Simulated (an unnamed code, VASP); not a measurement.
## One calculation of Li2O, two programs

```
CELL_PARAMETERS angstrom
0.00000 2.43806 2.07235
2.43806 0.00000 2.07235
2.43806 2.43806 0.00000
ATOMIC_POSITIONS crystal
Li 0.25000 0.25000 0.25000
Li 0.75000 0.75000 0.75000
O 0.00000 0.00000 0.00000
```

Alike in both runs: task single point; functional PBE; k mesh 10 × 10 × 10; occupations gaussian, width 0.05 eV; no spin polarisation.

```csv
,VASP,unnamed code
version,VASP 6.6.1,unnamed code
potentials or method,"VASP PAW PBE potentials, release 64 (Li_sv, O)","scalar-relativistic, plane waves, PAW"
plane-wave cutoff (eV),750,420
valence electrons in the cell,12,12
```

The unnamed code gave:

```
gap on the k mesh at the Fermi level (eV)                     : 4.57
least direct gap on the mesh (eV)                             : 5.04
pressure (GPa)                                                : 0.1
traceless stress, the component that is largest in VASP (GPa) : 18.39
```

Problem. What did VASP give for the same quantities?

Solution. gap on the k mesh at the Fermi level (eV): 4.56; least direct gap on the mesh (eV): 5.04; pressure (GPa): -0.2; traceless stress, the component that is largest in VASP (GPa): 18.38.

Cost of the runs:

|  | VASP | unnamed code |
| --- | --- | --- |
| wall time | not given | 2.4 s |
| run on | 1 core | 1 thread |
| processor | Intel Xeon 8259CL | Arm Neoverse N1 |
| launch command | `mpirun -np 1 vasp_std > vasp.out` | `dft run input.yaml --threads 1 --pin off --max-ram 2560MiB --backend cpu --events-out ev --progress --plain --runs-dir out` |

Each time is that of a single run on a host shared with other jobs, which can slow it. A run may also have computed things that aren't shown. The unnamed code was a development build.
